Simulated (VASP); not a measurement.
# ZnO (P6_3mc) in VASP: further runs

Aim: see how the results for ZnO move with the level of theory and the settings. Levels: r2SCAN, PBE. Tasks: single point.

Program: VASP 6.6.1. These are calculated values, not measurements. Logs are shortened: lines on timing, memory, paths and dates and some standing lists are left out, and cuts for length are marked.

## Step 1: The cell of the first run

It takes space group P6_3mc (No. 186, hexagonal). Conventional cell: a = 3.235 Å, b = 3.235 Å, c = 5.211 Å, α = 90.00°, β = 90.00°, γ = 120.00°. Within 2.6 Å of Zn (site symmetry 3m) lie 4 O at 1.97 to 1.98 Å. O (site symmetry 3m) has 4 Zn at 1.97 to 1.98 Å within 2.6 Å.

## Step 2: Single point, r2SCAN

Input file POSCAR:

```
ZnO
1.0
    3.2353522091      0.0000000000      0.0000000000
   -1.6176761045      2.8018972033      0.0000000000
    0.0000000000      0.0000000000      5.2109131157
Zn O
2 2
Direct
    0.3333333333      0.6666666667      0.4996551080
    0.6666666667      0.3333333333     -0.0003448920
    0.6666666667      0.3333333333      0.3793548920
    0.3333333333      0.6666666667      0.8793548920
```

Input file INCAR.step1:

```
SYSTEM = ZnO
  PREC = Accurate
  ENCUT = 660
  ISMEAR = 0
  SIGMA = 0.01
  LREAL = .FALSE.
  LASPH = .TRUE.
  NELM = 120
  NBANDS = 26
  GGA = PE
  ALGO = Normal
  EDIFF = 1E-5
  LWAVE = .TRUE.
  LCHARG = .FALSE.
  GGA_COMPAT = .FALSE.
```

Input file INCAR.step2:

```
SYSTEM = ZnO
  PREC = Accurate
  ENCUT = 660
  EDIFF = 1E-6
  ISMEAR = 0
  SIGMA = 0.01
  LREAL = .FALSE.
  LASPH = .TRUE.
  NELM = 120
  ALGO = Normal
  ISIF = 2
  LWAVE = .FALSE.
  LCHARG = .FALSE.
  METAGGA = R2SCAN
  LMIXTAU = .TRUE.
  NBANDS = 26
  ISTART = 1
  GGA_COMPAT = .FALSE.
```

Input file KPOINTS:

```
regular mesh
0
G
  6 6 2
  0 0 0
```

Potentials or basis: VASP PAW PBE potentials, release 64 (Zn, O).

Run with:

```
cat potpaw_PBE.64/Zn/POTCAR potpaw_PBE.64/O/POTCAR > POTCAR
cp INCAR.step1 INCAR
mpirun -np 1 vasp_std > vasp.out
cp INCAR.step2 INCAR
mpirun -np 1 vasp_std > vasp.out
```

OUTCAR:

```text
SYSTEM = ZnO
   PREC = Accurate
   ENCUT = 660
   EDIFF = 1E-6
   ISMEAR = 0
   LREAL = .FALSE.
   LASPH = .TRUE.
   NELM = 120
   ISIF = 2
   METAGGA = R2SCAN
   ISTART = 1

 ion  position               nearest neighbor table
   1  0.333  0.667  0.500-   3 1.97   3 1.97   3 1.97   4 1.98
   2  0.667  0.333  1.000-   4 1.97   4 1.97   4 1.97   3 1.98
   3  0.667  0.333  0.379-   1 1.97   1 1.97   1 1.97   2 1.98
   4  0.333  0.667  0.879-   2 1.97   2 1.97   2 1.97   1 1.98

  LATTYP: Found a hexagonal cell.
 ALAT       =     3.2353522091
 C/A-ratio  =     1.6106169526

  Lattice vectors:

 A1 = (   3.2353522091,   0.0000000000,   0.0000000000)
 A2 = (  -1.6176761045,   2.8018972033,   0.0000000000)
 A3 = (   0.0000000000,   0.0000000000,   5.2109131157)

Analysis of symmetry for initial positions (statically):
=====================================================================
 Subroutine PRICEL returns:
 Original cell was already a primitive cell.

 Routine SETGRP: Setting up the symmetry group for a
 hexagonal supercell.

 Subroutine GETGRP returns: Found 12 space group operations
 (whereof  6 operations were pure point group operations)
 out of a pool of 24 trial point group operations.

The static configuration has the point symmetry C_3v.
 The point group associated with its full space group is C_6v.

Analysis of symmetry for dynamics (positions and initial velocities):
=====================================================================
 Subroutine PRICEL returns:
 Original cell was already a primitive cell.

 Routine SETGRP: Setting up the symmetry group for a
 hexagonal supercell.

 Subroutine GETGRP returns: Found 12 space group operations
 (whereof  6 operations were pure point group operations)
 out of a pool of 24 trial point group operations.

The dynamic configuration has the point symmetry C_3v.
 The point group associated with its full space group is C_6v.

 Subroutine INISYM returns: Found 12 space group operations
 (whereof  6 operations are pure point group operations),
 and found     1 'primitive' translations

----------------------------------------------------------------------------------------

                                     Primitive cell

  volume of cell :      47.2376

  direct lattice vectors                    reciprocal lattice vectors
     3.235352209  0.000000000  0.000000000     0.309085359  0.178450515  0.000000000
    -1.617676105  2.801897203  0.000000000     0.000000000  0.356901031  0.000000000
     0.000000000  0.000000000  5.210913116     0.000000000  0.000000000  0.191904946

  length of vectors
     3.235352209  3.235352209  5.210913116     0.356901031  0.356901031  0.191904946

  position of ions in fractional coordinates (direct lattice)
     0.333333333  0.666666667  0.499655108
     0.666666667  0.333333333  0.999655108
     0.666666667  0.333333333  0.379354892
     0.333333333  0.666666667  0.879354892

  ion indices of the primitive-cell ions
   primitive index   ion index
                 1           1
                 2           2
                 3           3
                 4           4

----------------------------------------------------------------------------------------

 KPOINTS: regular mesh

Automatic generation of k-mesh.
 Grid dimensions read from file:
 generate k-points for:    6    6    2

 Generating k-lattice:

  Cartesian coordinates                     Fractional coordinates (reciprocal lattice)
     0.051514227  0.029741753  0.000000000     0.166666667  0.000000000  0.000000000
     0.000000000  0.059483505  0.000000000     0.000000000  0.166666667  0.000000000
     0.000000000  0.000000000  0.095952473     0.000000000  0.000000000  0.500000000

  Length of vectors
     0.059483505  0.059483505  0.095952473

  Shift w.r.t. Gamma in fractional coordinates (k-lattice)
     0.000000000  0.000000000  0.000000000

 Subroutine IBZKPT returns following result:
 ===========================================

 Found     14 irreducible k-points:

 Following reciprocal coordinates:
            Coordinates               Weight
  0.000000  0.000000  0.000000      1.000000
  0.166667 -0.000000  0.000000      6.000000
  0.333333 -0.000000  0.000000      6.000000
  0.500000 -0.000000  0.000000      3.000000
  0.166667  0.166667  0.000000      6.000000
  0.333333  0.166667  0.000000     12.000000
  0.333333  0.333333  0.000000      2.000000
  0.000000  0.000000  0.500000      1.000000
  0.166667 -0.000000  0.500000      6.000000
  0.333333 -0.000000  0.500000      6.000000
  0.500000 -0.000000  0.500000      3.000000
  0.166667  0.166667  0.500000      6.000000
  0.333333  0.166667  0.500000     12.000000
  0.333333  0.333333  0.500000      2.000000
   k-points           NKPTS =     14   k-points in BZ     NKDIM =     14   number of bands    NBANDS=     26
   number of dos      NEDOS =    301   number of ions     NIONS =      4
   total plane-waves  NPLWV =  37632
   dimension x,y,z NGX =    28 NGY =   28 NGZ =   48
   dimension x,y,z NGXF=    56 NGYF=   56 NGZF=   96
   ions per type =               2   2
   NGX,Y,Z   is equivalent  to a cutoff of  14.39, 14.39, 15.31 a.u.
   NGXF,Y,Z  is equivalent  to a cutoff of  28.78, 28.78, 30.63 a.u.
 SYSTEM =  ZnO
   PREC   = accura    normal or accurate (medium, high low for compatibility)
   ISTART =      1    job   : 0-new  1-cont  2-samecut
   ICHARG =      0    charge: 1-file 2-atom 10-const
   ISPIN  =      1    spin polarized calculation?
   LNONCOLLINEAR =      F non collinear calculations
   LSORBIT =      F    spin-orbit coupling
   LASPH  =      T    aspherical Exc in radial PAW
   ENCUT  =  660.0 eV  48.51 Ry    6.96 a.u.   6.78  6.78 10.92*2*pi/ulx,y,z
   NELM   =    120;   NELMIN=  2; NELMDL=  0     # of ELM steps
   EDIFF  = 0.1E-05   stopping-criterion for ELM
   LREAL  =      F    real-space projection
   EDIFFG = 0.1E-04   stopping-criterion for IOM
   NSW    =      0    number of steps for IOM
   IBRION =     -1    ionic relax: 0-MD 1-quasi-New 2-CG
   NFREE  =      0    steps in history (QN), initial steepest desc. (CG)
   ISIF   =      2    stress and relaxation
   ISYM   =      2    0-nonsym 1-usesym 2-fastsym
   POTIM  = 0.5000    time-step for ionic-motion
   TEBEG  =    0.0;   TEEND  =   0.0 temperature during run
   PSTRESS=    0.0 pullay stress
   NELECT =      36.0000    total number of electrons
   NUPDOWN=      -1.0000    fix difference up-down
   EMIN   =  10.00;   EMAX   =-10.00  energy-range for DOS
   EFERMI =   0.00;   METHOD = LEGACY
   ISMEAR =     0;   SIGMA  =   0.01  broadening in eV -4-tet -1-fermi 0-gaus
   EFERMI_NEDOS =   21; number of points for ismear=-14 and -15
   IALGO  =     38    algorithm
   IMIX   =      4    mixing-type and parameters
     AMIX     =   0.40;   BMIX     =  1.00
     AMIX_MAG =   1.60;   BMIX_MAG =  1.00
  volume/ion in A,a.u.               =      11.81        79.69
  Fermi-wavevector in a.u.,A,eV,Ry     =   1.495362  2.825825 30.424107  2.236109
  Thomas-Fermi vector in A             =   2.607517
   LORBIT       =      0    0 simple, 1 ext, 2 COOP (PROOUT), +10 PAW based schemes
   METAGGA = R2SCAN    functional components
   LHFCALC =     F    Hartree Fock is set to
   AEXX    =    0.0000 exact exchange contribution
   IVDW    =     0    specifies the selected vdW correction
   LEPSILON=     F    determine dielectric tensor
   LRPA    =     F    only Hartree local field effects (RPA)
 non-spin polarized calculation
 Gauss-broadening in eV      SIGMA  =   0.01
  energy-cutoff  :      660.00
  volume of cell :       47.24
 maximum number of plane-waves:      1842
 NGX is ok and might be reduce to    28

 number of electron      35.9999997 magnetization

 Free energy of the ion-electron system (eV)
  ---------------------------------------------------
  ext. energy  EPLUGINS =         0.00000000
  ---------------------------------------------------
  free energy    TOTEN  =       -36.32500177 eV

  energy without entropy =      -36.32500177  energy(sigma->0) =      -36.32500177

 E-fermi :   1.0020     XC(G=0): -11.7047

 val. band max:        0.9179803565   @ k =   0.0000   0.0000   0.0000
 cond. band min:       2.1533173186   @ k =   0.0000   0.0000   0.0000
 fundamental gap:      1.2353369621
 Fermi energy:         1.0020100087

 k-point     1 :       0.0000    0.0000    0.0000
  band No.  band energies     occupation
      1     -18.2250      2.00000
      2     -17.5287      2.00000
      3      -4.9412      2.00000
      4      -4.9412      2.00000
      5      -4.8842      2.00000
      6      -4.8340      2.00000
[... 18 lines left out ...]
     25      16.0366      0.00000
     26      16.0366      0.00000

 k-point     2 :       0.1667   -0.0000    0.0000
  band No.  band energies     occupation
      1     -18.0830      2.00000
      2     -17.4677      2.00000
      3      -5.0851      2.00000
      4      -4.8547      2.00000
      5      -4.8216      2.00000
      6      -4.7466      2.00000
[... 18 lines left out ...]
     25      15.8366      0.00000
     26      16.2265      0.00000

 k-point     3 :       0.3333   -0.0000    0.0000
  band No.  band energies     occupation
      1     -17.7648      2.00000
      2     -17.3659      2.00000
      3      -5.2289      2.00000
      4      -4.8721      2.00000
      5      -4.7098      2.00000
      6      -4.5038      2.00000
[... 18 lines left out ...]
     25      15.1878      0.00000
     26      15.9614      0.00000

 k-point     4 :       0.5000   -0.0000    0.0000
  band No.  band energies     occupation
      1     -17.5637      2.00000
      2     -17.3495      2.00000
      3      -5.1536      2.00000
      4      -4.9370      2.00000
      5      -4.6589      2.00000
      6      -4.2707      2.00000
[... 18 lines left out ...]
     25      14.9171      0.00000
     26      16.1664      0.00000

 k-point     5 :       0.1667    0.1667    0.0000
  band No.  band energies     occupation
      1     -17.8515      2.00000
      2     -17.3868      2.00000
      3      -5.1197      2.00000
      4      -4.9205      2.00000
      5      -4.7019      2.00000
      6      -4.6433      2.00000
[... 18 lines left out ...]
     25      14.3038      0.00000
     26      16.9505      0.00000

 k-point     6 :       0.3333    0.1667    0.0000
  band No.  band energies     occupation
      1     -17.5710      2.00000
      2     -17.3455      2.00000
      3      -5.0503      2.00000
      4      -4.7937      2.00000
      5      -4.6443      2.00000
      6      -4.4244      2.00000
[... 137 lines left out ...]
 k-point    11 :       0.5000   -0.0000    0.5000
  band No.  band energies     occupation
      1     -17.4486      2.00000
      2     -17.4486      2.00000
      3      -5.3226      2.00000
      4      -5.3226      2.00000
      5      -4.4211      2.00000
      6      -4.4211      2.00000
[... 18 lines left out ...]
     25      15.5194      0.00000
     26      15.5194      0.00000

 k-point    12 :       0.1667    0.1667    0.5000
  band No.  band energies     occupation
      1     -17.6175      2.00000
      2     -17.6175      2.00000
      3      -5.2471      2.00000
      4      -5.2471      2.00000
      5      -4.6977      2.00000
      6      -4.6977      2.00000
[... 18 lines left out ...]
     25      15.2238      0.00000
     26      15.2238      0.00000

 k-point    13 :       0.3333    0.1667    0.5000
  band No.  band energies     occupation
      1     -17.4504      2.00000
      2     -17.4504      2.00000
      3      -5.1793      2.00000
      4      -5.1793      2.00000
      5      -4.5602      2.00000
      6      -4.5602      2.00000
[... 18 lines left out ...]
     25      15.9529      0.00000
     26      15.9529      0.00000

 k-point    14 :       0.3333    0.3333    0.5000
  band No.  band energies     occupation
      1     -17.3954      2.00000
      2     -17.3954      2.00000
      3      -4.9195      2.00000
      4      -4.9195      2.00000
      5      -4.7096      2.00000
      6      -4.7096      2.00000
[... 18 lines left out ...]
     25      17.2983      0.00000
     26      17.2983      0.00000

------------------------ aborting loop because EDIFF is reached ----------------------------------------

  FORCE on cell =-STRESS in cart. coord.  units (eV):
  Direction    XX          YY          ZZ          XY          YZ          ZX
  --------------------------------------------------------------------------------------
  -------------------------------------------------------------------------------------
  Total        0.1616118      0.1616118      0.1133832      0.0000000      0.0000000      0.0000000
  in kB        5.4814580      5.4814580      3.8456659      0.0000000      0.0000000      0.0000000
  external PRESSURE =       4.9361940 kB  Pullay stress =       0.0000000 kB

 VOLUME and BASIS-vectors are now :
 -----------------------------------------------------------------------------
  energy-cutoff  :      660.00
  volume of cell :       47.24
      direct lattice vectors                 reciprocal lattice vectors
     3.235352209  0.000000000  0.000000000     0.309085359  0.178450515  0.000000000
    -1.617676105  2.801897203  0.000000000     0.000000000  0.356901031  0.000000000
     0.000000000  0.000000000  5.210913116     0.000000000  0.000000000  0.191904946

 POSITION                                       TOTAL-FORCE (eV/Angst)
 -----------------------------------------------------------------------------------
     -0.00000      1.86793      2.60366         0.000000     -0.000000      0.000259
      1.61768      0.93397      5.20912        -0.000000      0.000000      0.000259
      1.61768      0.93397      1.97679         0.000000      0.000000     -0.000259
     -0.00000      1.86793      4.58224         0.000000      0.000000     -0.000259
 -----------------------------------------------------------------------------------
    total drift:                                0.000000      0.000000      0.009920

  FREE ENERGIE OF THE ION-ELECTRON SYSTEM (eV)
  ---------------------------------------------------
  free  energy   TOTEN  =       -36.3250017663 eV

  energy  without entropy=      -36.3250017663  energy(sigma->0) =      -36.32500177
```

Wall time 1.9 min (1 thread of Intel Xeon 8481C, shared host); peak memory 0.2 GiB.

Results:

- Free energy: -36.3250 eV
- Pressure: 0.5 GPa
- Band gap on the k mesh: 1.24 eV

Stress tensor (GPa, compression positive):
```
0.55 0.00 0.00
0.00 0.55 0.00
0.00 0.00 0.38
```

Caveat: the k points lie up to 0.60 Å⁻¹ apart; the PAW data sets were made with another functional, which shifts forces and pressure a little. r2SCAN opens gaps a little over a GGA but as a rule still falls short of measured ones.

[end of part 1 of 2]
